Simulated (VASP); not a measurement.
# Si8O15 (a cell with a defect): single point with PBE+D3(BJ)

The system is Si8O15 (a cell with a defect).

```xyz
23
Lattice="0.0000 5.0462 4.4946 4.0970 0.0000 4.4946 4.0970 5.0462 0.0000" Properties=species:S:1:pos:R:3 pbc="T T T"
Si    4.0847    5.8115    1.1084
Si    2.0724    1.7391    3.3601
Si    4.1377    4.2181    7.8412
Si    2.0008    3.2814    1.1987
Si    4.1097    5.8049    5.6153
Si    6.1534    6.8198    7.8815
Si    4.0912    4.2869    3.3658
Si    6.1404    8.3355    5.6142
O     2.9610    3.1276    4.0973
O     3.1450    4.4590    1.8968
O     5.0361    4.4569    4.8494
O     3.0127    1.9195    1.8916
O     5.1746    1.9346    4.8690
O     5.0425    5.6633    2.5980
O     7.2528    5.6267    4.1241
O     2.9816    8.1539    4.1566
O     3.1560    4.4420    6.3734
O     0.9563    4.4480    4.8565
O     5.1938    8.1674    7.1006
O     5.2043    6.9803    4.8387
O     5.0674    5.6392    7.0967
O     3.1473    5.6420    4.1381
O     7.1149    6.9997    6.3852
```

- Program: VASP 6.6.1
- Task: single point
- Functional: PBE
- Dispersion: D3(BJ)
- Potentials or basis: VASP PAW PBE potentials, release 64 (Si, O)
- Cutoff: 520 eV
- k mesh: 2 × 2 × 2
- Occupations: gaussian, width 0.02 eV
- Spin: no spin polarisation

| Quantity | Value |
| --- | --- |
| Pressure | -1.5 GPa |
| Largest force | 0.046 eV/Å |
| Band gap on the k mesh | 3.12 eV |
| Dispersion energy per atom | -0.239 eV |

Forces on the atoms (eV/Å):
```
Si   0.003  0.021 -0.002
Si  -0.003 -0.037  0.012
Si   0.017 -0.041  0.001
Si   0.007  0.045 -0.009
Si  -0.002  0.026 -0.008
Si   0.005 -0.032  0.003
Si  -0.003 -0.030  0.002
Si   0.004  0.038  0.005
O   -0.003 -0.004 -0.023
O   -0.002 -0.004 -0.010
O    0.005 -0.010  0.012
O   -0.006  0.003  0.004
O   -0.010 -0.003  0.008
O   -0.001  0.011  0.005
O   -0.004  0.014 -0.005
O   -0.002  0.005 -0.002
O   -0.007 -0.011 -0.007
O    0.000  0.001  0.011
O   -0.006  0.008  0.004
O   -0.001 -0.005  0.001
O    0.007  0.000  0.017
O    0.000  0.005 -0.007
O    0.002  0.000 -0.012
```

Stress tensor (GPa, compression positive):
```
-2.18  0.07  0.60
 0.07 -0.65 -0.80
 0.60 -0.80 -1.77
```

Levels at points of the mesh, in eV from the valence-band top:
| k point | band 57 | band 58 | band 59 | band 60 | band 61 | band 62 | band 63 | band 64 | band 65 | band 66 |
| --- | --- | --- | --- | --- | --- | --- | --- | --- | --- | --- |
| (0.00, 0.00, 0.00) | -2.47 | -2.01 | -2.00 | -1.76 | -0.71 | 3.56 | 4.56 | 4.80 | 6.17 | 6.66 |
| (0.50, 0.00, 0.00) | -2.21 | -2.14 | -2.08 | -1.95 | -0.07 | 3.12 | 4.75 | 5.77 | 6.06 | 6.48 |
| (0.50, 0.50, 0.50) | -2.33 | -2.13 | -2.00 | -1.98 | -0.21 | 3.69 | 4.22 | 5.72 | 5.99 | 6.88 |
| (0.00, 0.50, 0.00) | -2.29 | -2.10 | -1.99 | -1.96 | -0.13 | 3.49 | 4.37 | 5.82 | 6.25 | 6.79 |
| (0.00, 0.00, 0.50) | -2.26 | -2.14 | -2.06 | -1.97 | -0.21 | 3.41 | 4.25 | 5.97 | 6.14 | 6.42 |
| (0.50, 0.50, 0.00) | -2.27 | -2.07 | -2.04 | -1.95 | -0.29 | 3.49 | 4.61 | 6.41 | 6.44 | 6.55 |
| (0.50, 0.00, 0.50) | -2.36 | -2.33 | -2.03 | -1.81 | 0.00 | 3.38 | 4.32 | 5.89 | 5.99 | 6.06 |
| (0.00, 0.50, 0.50) | -2.18 | -2.13 | -1.99 | -1.91 | -0.16 | 3.39 | 4.54 | 6.30 | 6.45 | 6.70 |

Run time: 5.4 min on 1 thread of Intel(R) Xeon(R) Platinum 8259CL CPU @ 2.50GHz (Skylake/Cascade Lake) (shared host), peak memory 0.35 GiB.

Caveat: the k points lie up to 0.61 Å⁻¹ apart.
